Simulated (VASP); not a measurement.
# Fe (Pm-3m) in VASP: notebook

The runs below take Fe through single point, with BLYP.

Program: VASP 6.6.1. These are calculated values, not measurements. Logs are shortened: lines on timing, memory, paths and dates and some standing lists are left out, and cuts for length are marked.

## 1. The cell of the first run

It takes space group Pm-3m (No. 221, cubic). Conventional cell: a = 2.206 Å, b = 2.206 Å, c = 2.206 Å, α = 90.00°, β = 90.00°, γ = 90.00°. Fe (site symmetry m-3m) has 6 Fe at 2.21 Å within 2.9 Å.

## 2. Single point, BLYP (volume scaled by 0.88)

INCAR

```
SYSTEM = Fe
PREC = Accurate
ENCUT = 520
EDIFF = 1E-7
ISMEAR = -1
SIGMA = 0.1
LREAL = .FALSE.
LASPH = .TRUE.
NELM = 80
ALGO = Normal
ISIF = 2
LWAVE = .FALSE.
LCHARG = .FALSE.
GGA = B5
ALDAX = 1.0
AGGAX = 1.0
AGGAC = 1.0
ALDAC = 0.0
NBANDS = 10
```

KPOINTS

```
regular mesh
0
G
  15 15 15
  0 0 0
```

POSCAR

```
Fe
1.0
    2.2058295862      0.0000000000      0.0000000000
    0.0000000000      2.2058295862      0.0000000000
    0.0000000000      0.0000000000      2.2058295862
Fe
1
Direct
    0.0000000000      0.0000000000      0.0000000000
```

Potentials or basis: VASP PAW PBE potentials, release 64 (Fe).

Launch:

```console
$ cat potpaw_PBE.64/Fe/POTCAR > POTCAR
$ mpirun -np 1 vasp_std > vasp.out
```

OUTCAR:

```text
SYSTEM = Fe
   PREC = Accurate
   ENCUT = 520
   EDIFF = 1E-7
   ISMEAR = -1
   LREAL = .FALSE.
   LASPH = .TRUE.
   NELM = 80
   ISIF = 2
   GGA = B5

 ion  position               nearest neighbor table
   1  0.000  0.000  0.000-

  LATTYP: Found a simple cubic cell.
 ALAT       =     2.2058295862

  Lattice vectors:

 A1 = (   2.2058295862,   0.0000000000,   0.0000000000)
 A2 = (   0.0000000000,   2.2058295862,   0.0000000000)
 A3 = (   0.0000000000,   0.0000000000,   2.2058295862)

Analysis of symmetry for initial positions (statically):
=====================================================================
 Subroutine PRICEL returns:
 Original cell was already a primitive cell.

 Routine SETGRP: Setting up the symmetry group for a
 simple cubic supercell.

 Subroutine GETGRP returns: Found 48 space group operations
 (whereof 48 operations were pure point group operations)
 out of a pool of 48 trial point group operations.

The static configuration has the point symmetry O_h .

Analysis of symmetry for dynamics (positions and initial velocities):
=====================================================================
 Subroutine PRICEL returns:
 Original cell was already a primitive cell.

 Routine SETGRP: Setting up the symmetry group for a
 simple cubic supercell.

 Subroutine GETGRP returns: Found 48 space group operations
 (whereof 48 operations were pure point group operations)
 out of a pool of 48 trial point group operations.

The dynamic configuration has the point symmetry O_h .

 Subroutine INISYM returns: Found 48 space group operations
 (whereof 48 operations are pure point group operations),
 and found     1 'primitive' translations

----------------------------------------------------------------------------------------

                                     Primitive cell

  volume of cell :      10.7329

  direct lattice vectors                    reciprocal lattice vectors
     2.205829586  0.000000000  0.000000000     0.453344178  0.000000000  0.000000000
     0.000000000  2.205829586  0.000000000     0.000000000  0.453344178  0.000000000
     0.000000000  0.000000000  2.205829586     0.000000000  0.000000000  0.453344178

  length of vectors
     2.205829586  2.205829586  2.205829586     0.453344178  0.453344178  0.453344178

  position of ions in fractional coordinates (direct lattice)
     0.000000000  0.000000000  0.000000000

  ion indices of the primitive-cell ions
   primitive index   ion index
                 1           1

----------------------------------------------------------------------------------------

 KPOINTS: regular mesh

Automatic generation of k-mesh.
 Grid dimensions read from file:
 generate k-points for:   15   15   15

 Generating k-lattice:

  Cartesian coordinates                     Fractional coordinates (reciprocal lattice)
     0.030222945  0.000000000  0.000000000     0.066666667  0.000000000  0.000000000
     0.000000000  0.030222945  0.000000000     0.000000000  0.066666667  0.000000000
     0.000000000  0.000000000  0.030222945     0.000000000  0.000000000  0.066666667

  Length of vectors
     0.030222945  0.030222945  0.030222945

  Shift w.r.t. Gamma in fractional coordinates (k-lattice)
     0.000000000  0.000000000  0.000000000

 Subroutine IBZKPT returns following result:
 ===========================================

 Found    120 irreducible k-points:

 Following reciprocal coordinates:
            Coordinates               Weight
  0.000000  0.000000  0.000000      1.000000
  0.066667  0.000000  0.000000      6.000000
  0.133333  0.000000  0.000000      6.000000
  0.200000  0.000000  0.000000      6.000000
  0.266667  0.000000  0.000000      6.000000
  0.333333  0.000000  0.000000      6.000000
[... 16 lines left out ...]
  0.266667  0.200000  0.000000     24.000000
  0.333333  0.200000  0.000000     24.000000
 [... further k-points ...]
   k-points           NKPTS =    120   k-points in BZ     NKDIM =    120   number of bands    NBANDS=     10
   number of dos      NEDOS =    301   number of ions     NIONS =      1
   total plane-waves  NPLWV =   4096
   dimension x,y,z NGX =    16 NGY =   16 NGZ =   16
   dimension x,y,z NGXF=    32 NGYF=   32 NGZF=   32
   ions per type =               1
   NGX,Y,Z   is equivalent  to a cutoff of  12.06, 12.06, 12.06 a.u.
   NGXF,Y,Z  is equivalent  to a cutoff of  24.12, 24.12, 24.12 a.u.
 SYSTEM =  Fe
   PREC   = accura    normal or accurate (medium, high low for compatibility)
   ISTART =      0    job   : 0-new  1-cont  2-samecut
   ICHARG =      2    charge: 1-file 2-atom 10-const
   ISPIN  =      1    spin polarized calculation?
   LNONCOLLINEAR =      F non collinear calculations
   LSORBIT =      F    spin-orbit coupling
   LASPH  =      T    aspherical Exc in radial PAW
   ENCUT  =  520.0 eV  38.22 Ry    6.18 a.u.   4.10  4.10  4.10*2*pi/ulx,y,z
   NELM   =     80;   NELMIN=  2; NELMDL= -5     # of ELM steps
   EDIFF  = 0.1E-06   stopping-criterion for ELM
   LREAL  =      F    real-space projection
   EDIFFG = 0.1E-05   stopping-criterion for IOM
   NSW    =      0    number of steps for IOM
   IBRION =     -1    ionic relax: 0-MD 1-quasi-New 2-CG
   NFREE  =      0    steps in history (QN), initial steepest desc. (CG)
   ISIF   =      2    stress and relaxation
   ISYM   =      2    0-nonsym 1-usesym 2-fastsym
   POTIM  = 0.5000    time-step for ionic-motion
   TEBEG  =    0.0;   TEEND  =   0.0 temperature during run
   PSTRESS=    0.0 pullay stress
   NELECT =       8.0000    total number of electrons
   NUPDOWN=      -1.0000    fix difference up-down
   EMIN   =  10.00;   EMAX   =-10.00  energy-range for DOS
   EFERMI =   0.00;   METHOD = LEGACY
   ISMEAR =    -1;   SIGMA  =   0.10  broadening in eV -4-tet -1-fermi 0-gaus
   EFERMI_NEDOS =   21; number of points for ismear=-14 and -15
   IALGO  =     38    algorithm
   IMIX   =      4    mixing-type and parameters
     AMIX     =   0.40;   BMIX     =  1.00
     AMIX_MAG =   1.60;   BMIX_MAG =  1.00
  volume/ion in A,a.u.               =      10.73        72.43
  Fermi-wavevector in a.u.,A,eV,Ry     =   1.484338  2.804993 29.977171  2.203260
  Thomas-Fermi vector in A             =   2.597887
   LORBIT       =      0    0 simple, 1 ext, 2 COOP (PROOUT), +10 PAW based schemes
   GGA     = B5    functional components
   LHFCALC =     F    Hartree Fock is set to
   AEXX    =    0.0000 exact exchange contribution
   IVDW    =     0    specifies the selected vdW correction
   LEPSILON=     F    determine dielectric tensor
   LRPA    =     F    only Hartree local field effects (RPA)
 non-spin polarized calculation
  energy-cutoff  :      520.00
  volume of cell :       10.73
 maximum number of plane-waves:       298
   NGX =  9   NGY =  9   NGZ =  9

 number of electron       7.9999981 magnetization

 Free energy of the ion-electron system (eV)
  ---------------------------------------------------
  ext. energy  EPLUGINS =         0.00000000
  ---------------------------------------------------
  free energy    TOTEN  =        -6.15880800 eV

  energy without entropy =       -6.09152160  energy(sigma->0) =       -6.12516480

 E-fermi :   7.2031     XC(G=0): -12.7043

 val. band max:        7.1983133002   @ k =   0.4000   0.2667   0.2000
 cond. band min:       7.2112112691   @ k =   0.4000   0.3333   0.0000
 fundamental gap:      0.0128979689
 Fermi energy:         7.2030525867

 k-point     1 :       0.0000    0.0000    0.0000
  band No.  band energies     occupation
      1      -1.3791      2.00000
      2       2.9317      2.00000
      3       2.9317      2.00000
      4       8.2971      0.00004
      5       8.2971      0.00004
      6       8.2971      0.00004
      7      29.1070      0.00000
      8      29.1070      0.00000
      9      29.1070      0.00000
     10      33.5723      0.00000

 k-point     2 :       0.0667    0.0000    0.0000
  band No.  band energies     occupation
      1      -1.2251      2.00000
      2       2.9608      2.00000
      3       3.0314      2.00000
      4       8.2092      0.00009
      5       8.2092      0.00009
      6       8.3040      0.00003
      7      27.4199      0.00000
      8      29.3268      0.00000
      9      29.3268      0.00000
     10      33.5331      0.00000

 k-point     3 :       0.1333    0.0000    0.0000
  band No.  band energies     occupation
      1      -0.7783      2.00000
      2       3.0439      2.00000
      3       3.3227      2.00000
      4       7.9664      0.00097
      5       7.9664      0.00097
      6       8.3237      0.00003
      7      24.5661      0.00000
      8      29.9668      0.00000
      9      29.9668      0.00000
     10      33.4158      0.00000

 k-point     4 :       0.2000    0.0000    0.0000
  band No.  band energies     occupation
      1      -0.0836      2.00000
      2       3.1684      2.00000
      3       3.7805      2.00000
      4       7.6229      0.02960
      5       7.6229      0.02960
      6       8.3527      0.00002
      7      21.6955      0.00000
      8      30.9780      0.00000
      9      30.9780      0.00000
     10      33.2251      0.00000
[... 222 lines left out ...]
 k-point    22 :       0.2000    0.2000    0.0000
  band No.  band energies     occupation
      1       1.0636      2.00000
      2       3.6587      2.00000
      3       4.3789      2.00000
      4       7.0326      1.69221
      5       7.6310      0.02733
      6       7.7900      0.00563
      7      22.0625      0.00000
      8      23.9875      0.00000
      9      32.7402      0.00000
     10      34.7662      0.00000

 k-point    23 :       0.2667    0.2000    0.0000
  band No.  band energies     occupation
      1       1.7644      2.00000
      2       3.8124      2.00000
      3       4.8625      2.00000
      4       6.9287      1.87906
      5       7.3345      0.42360
      6       7.7782      0.00634
      7      19.9203      0.00000
      8      24.3256      0.00000
      9      33.9852      0.00000
     10      34.8046      0.00000

 k-point    24 :       0.3333    0.2000    0.0000
  band No.  band energies     occupation
      1       2.4571      2.00000
      2       3.9065      2.00000
      3       5.1185      2.00000
      4       7.0130      1.73996
      5       7.3553      0.35823
      6       7.8191      0.00421
      7      17.5261      0.00000
      8      25.3259      0.00000
      9      34.1648      0.00000
     10      35.4699      0.00000

 [... further k-points ...]
[... 5 lines left out ...]
  --------------------------------------------------------------------------------------
  -------------------------------------------------------------------------------------
  Total        2.0317152      2.0317152      2.0317152      0.0000000      0.0000000     -0.0000000
  in kB      303.2896185    303.2896185    303.2896185      0.0000000      0.0000000     -0.0000000
  external PRESSURE =     303.2896185 kB  Pullay stress =       0.0000000 kB

 VOLUME and BASIS-vectors are now :
 -----------------------------------------------------------------------------
  energy-cutoff  :      520.00
  volume of cell :       10.73
      direct lattice vectors                 reciprocal lattice vectors
     2.205829586  0.000000000  0.000000000     0.453344178  0.000000000  0.000000000
     0.000000000  2.205829586  0.000000000     0.000000000  0.453344178  0.000000000
     0.000000000  0.000000000  2.205829586     0.000000000  0.000000000  0.453344178

 POSITION                                       TOTAL-FORCE (eV/Angst)
 -----------------------------------------------------------------------------------
      0.00000      0.00000      0.00000         0.000000      0.000000      0.000000
 -----------------------------------------------------------------------------------
    total drift:                               -0.000000     -0.000000      0.000000

  FREE ENERGIE OF THE ION-ELECTRON SYSTEM (eV)
  ---------------------------------------------------
  free  energy   TOTEN  =        -6.1588079964 eV

  energy  without entropy=       -6.0915216047  energy(sigma->0) =       -6.12516480
```

It took 5 s on 1 thread of Intel Xeon 6975P-C (Granite Rapids), shared host; peak memory 0.12 GiB.

What came out:

```
Free energy            : -6.1588 eV
Pressure               : 30.3 GPa
Band gap on the k mesh : zero (band 4 reaches 9.49 eV, above the bottom of band 5 at 6.44 eV)
```

Levels at points of the mesh, in eV from the Fermi level:
| k point | band 1 | band 2 | band 3 | band 4 | band 5 | band 6 | band 7 | band 8 |
| --- | --- | --- | --- | --- | --- | --- | --- | --- |
| (0.00, 0.00, 0.00) | -8.58 | -4.27 | -4.27 | 1.09 | 1.09 | 1.09 | 21.90 | 21.90 |

Caveat: the cell differs from its parent crystal (volume scaled by 0.88); the PAW data sets were made with another functional, which shifts forces and pressure a little; the run has no spin polarisation. Spin polarisation is off, so any magnetic state and its effect on volume and gap are missing.

## 3. Single point, BLYP (volume scaled by 0.92)

INCAR

```
SYSTEM = Fe
PREC     = Accurate       ! precision mode
ENCUT    = 520            ! plane-wave cutoff, eV
EDIFF    = 1E-6           ! SCF threshold, eV
ISMEAR   = -1             ! smearing method
SIGMA    = 0.1            ! smearing width, eV
LREAL    = .FALSE.        ! projectors in reciprocal space
LASPH    = .TRUE.         ! aspherical terms in the spheres
NELM     = 60             ! most SCF steps
ALGO     = Normal         ! electronic algorithm
ISIF     = 2              ! what is computed and relaxed
LWAVE    = .FALSE.        ! write WAVECAR
LCHARG   = .FALSE.        ! write CHGCAR
GGA      = B5             ! functional
ALDAX    = 1.0          
AGGAX    = 1.0          
AGGAC    = 1.0          
ALDAC    = 0.0          
NBANDS   = 10             ! bands
```

KPOINTS is that of step 2.

POSCAR

```
Fe
1.0
    2.2387572704      0.0000000000      0.0000000000
    0.0000000000      2.2387572704      0.0000000000
    0.0000000000      0.0000000000      2.2387572704
Fe
1
Direct
    0.0000000000      0.0000000000      0.0000000000
```

Potentials or basis: VASP PAW PBE potentials, release 64 (Fe).

Launch:

```console
$ cat potpaw_PBE.64/Fe/POTCAR > POTCAR
$ mpirun -np 1 vasp_std > vasp.out
```

It took 6.6 s on 1 thread of Intel Xeon 6975P-C (Granite Rapids), shared host; peak memory 0.13 GiB.

Results (log left out):

```yaml
Free_energy: -6.2314 eV
Pressure: 17.7 GPa
Band_gap_on_the_k_mesh: zero (band 4 reaches 8.84 eV, above the bottom of band 5 at 5.98 eV)
```

Levels at points of the mesh, in eV from the Fermi level:
```csv
k point,band 1,band 2,band 3,band 4,band 5,band 6,band 7,band 8,band 9
"(0.00, 0.00, 0.00)",-8.32,-4.02,-4.02,1.03,1.03,1.03,21.31,21.31,21.31
```

Caveat: the cell differs from its parent crystal (volume scaled by 0.92); the PAW data sets were made with another functional, which shifts forces and pressure a little; the run has no spin polarisation. Spin polarisation is off, so any magnetic state and its effect on volume and gap are missing.

## 4. Single point, BLYP (volume scaled by 0.96)

INCAR

```
SYSTEM = Fe
AGGAC = 1.0
AGGAX = 1.0
ALDAC = 0.0
ALDAX = 1.0
ALGO = Normal
EDIFF = 1E-6
ENCUT = 520
GGA = B5
ISIF = 2
ISMEAR = -1
LASPH = .TRUE.
LCHARG = .FALSE.
LREAL = .FALSE.
LWAVE = .FALSE.
NBANDS = 10
NELM = 60
PREC = Accurate
SIGMA = 0.1
```

KPOINTS

```
k-points
0
G
  15 15 15
  0 0 0
```

POSCAR

```
Fe
1.0
    2.2707438387      0.0000000000      0.0000000000
    0.0000000000      2.2707438387      0.0000000000
    0.0000000000      0.0000000000      2.2707438387
Fe
1
Direct
    0.0000000000      0.0000000000      0.0000000000
```

Launch:

```console
$ cat potpaw_PBE.64/Fe/POTCAR > POTCAR
$ mpirun -np 1 vasp_std > vasp.out
```

Wall time 6.8 s (1 thread of Intel Xeon 6975P-C (Granite Rapids), shared host); peak memory 0.12 GiB.

It converged, with:

| Item | Value |
| --- | --- |
| Free energy | -6.2695 eV |
| Pressure | 7.7 GPa |
| Band gap on the k mesh | zero (band 4 reaches 8.26 eV, above the bottom of band 5 at 5.57 eV) |

Levels at points of the mesh, in eV from the Fermi level:
```csv
k point,band 2,band 3,band 4,band 5,band 6,band 7
"(0.00, 0.00, 0.00)",-3.79,-3.79,0.97,0.97,0.97,20.75
```

Caveat: the cell differs from its parent crystal (volume scaled by 0.96); the PAW data sets were made with another functional, which shifts forces and pressure a little; the run has no spin polarisation.

## 5. Single point, BLYP

This run uses another cell than the first one, of 12.20 Å³/atom, 1.136 times its volume.

INCAR

```
SYSTEM = Fe
AGGAC = 1.0
AGGAX = 1.0
ALDAC = 0.0
ALDAX = 1.0
ALGO = Normal
EDIFF = 1E-6
ENCUT = 520
GGA = B5
ISIF = 2
ISMEAR = -1
LASPH = .True.
LCHARG = .True.
LELF = .True.
LREAL = .False.
LVHAR = .True.
LWAVE = .False.
NBANDS = 10
NELM = 100
PREC = Accurate
SIGMA = 0.1
```

KPOINTS

```
k-points
0
Gamma
  15 15 15
  0 0 0
```

POSCAR

```
Fe
1.0
    2.3018537845      0.0000000000      0.0000000000
    0.0000000000      2.3018537845      0.0000000000
    0.0000000000      0.0000000000      2.3018537845
Fe
1
Direct
    0.0000000000      0.0000000000      0.0000000000
```

Launch:

```console
$ cat potpaw_PBE.64/Fe/POTCAR > POTCAR
$ mpirun -np 1 vasp_std > vasp.out
```

Wall time 7.1 s (1 thread of Intel Xeon 6975P-C (Granite Rapids), shared host); peak memory 0.12 GiB.

The run converged. Its results:

```
Free energy            : -6.2802 eV
Pressure               : -0.4 GPa
Band gap on the k mesh : zero (band 4 reaches 7.72 eV, above the bottom of band 5 at 5.18 eV)
```

Levels at points of the mesh, in eV from the Fermi level:
```
           k point  band 2  band 3  band 4  band 5  band 6  band 7
(0.00, 0.00, 0.00)   -3.58   -3.58    0.91    0.91    0.91   20.22
```

Caveat: the PAW data sets were made with another functional, which shifts forces and pressure a little; the run has no spin polarisation. Spin polarisation is off, so any magnetic state and its effect on volume and gap are missing.

## 6. Single point, BLYP (volume scaled by 1.04)

INCAR

```
  PREC = Accurate
  ENCUT = 520
  EDIFF = 1E-6
  ISMEAR = -1
  SIGMA = 0.1
  LREAL = F
  LASPH = T
  NELM = 80
  ALGO = Normal
  ISIF = 2
  LWAVE = F
  LCHARG = F
  GGA = B5
  ALDAX = 1.0
  AGGAX = 1.0
  AGGAC = 1.0
  ALDAC = 0.0
  NBANDS = 10
```

KPOINTS

```
Automatic mesh
0
Gamma
  15 15 15
```

POSCAR

```
Fe
1.0
    2.3321448080      0.0000000000      0.0000000000
    0.0000000000      2.3321448080      0.0000000000
    0.0000000000      0.0000000000      2.3321448080
Fe
1
Direct
    0.0000000000      0.0000000000      0.0000000000
```

Potentials or basis: VASP PAW PBE potentials, release 64 (Fe).

Launch:

```console
$ cat potpaw_PBE.64/Fe/POTCAR > POTCAR
$ mpirun -np 1 vasp_std > vasp.out
```

It took 6.9 s on 1 thread of Intel Xeon 6975P-C (Granite Rapids), shared host; peak memory 0.12 GiB.

Results (log left out):

```
Free energy            : -6.2690 eV
Pressure               : -6.8 GPa
Band gap on the k mesh : zero (band 4 reaches 7.23 eV, above the bottom of band 5 at 4.83 eV)
```

Levels at points of the mesh, in eV from the Fermi level:
| k point | band 1 | band 2 | band 3 | band 4 | band 5 | band 6 | band 7 | band 8 |
| --- | --- | --- | --- | --- | --- | --- | --- | --- |
| (0.00, 0.00, 0.00) | -7.62 | -3.39 | -3.39 | 0.86 | 0.86 | 0.86 | 19.73 | 19.73 |

Caveat: the cell differs from its parent crystal (volume scaled by 1.04); the PAW data sets were made with another functional, which shifts forces and pressure a little; the run has no spin polarisation.

## 7. Overview

| cell | gap on the mesh (eV) | pressure (GPa) |
| --- | --- | --- |
| a = 2.206 Å, 1 atom | none | 30.3 |
| a = 2.239 Å, 1 atom | none | 17.7 |
| a = 2.271 Å, 1 atom | none | 7.7 |
| a = 2.302 Å, 1 atom | none | -0.4 |
| a = 2.332 Å, 1 atom | none | -6.8 |

Alike in all rows: task single point; level BLYP; potentials or basis VASP PAW PBE potentials, release 64 (Fe); no spin polarisation; k mesh 15 × 15 × 15; cutoff (eV) 520; smearing fermi-dirac 0.1 eV.

Caveats: the PAW data sets were made with another functional, which shifts forces and pressure a little; the run has no spin polarisation.

Absolute energies hang on the potentials; compare differences alone.
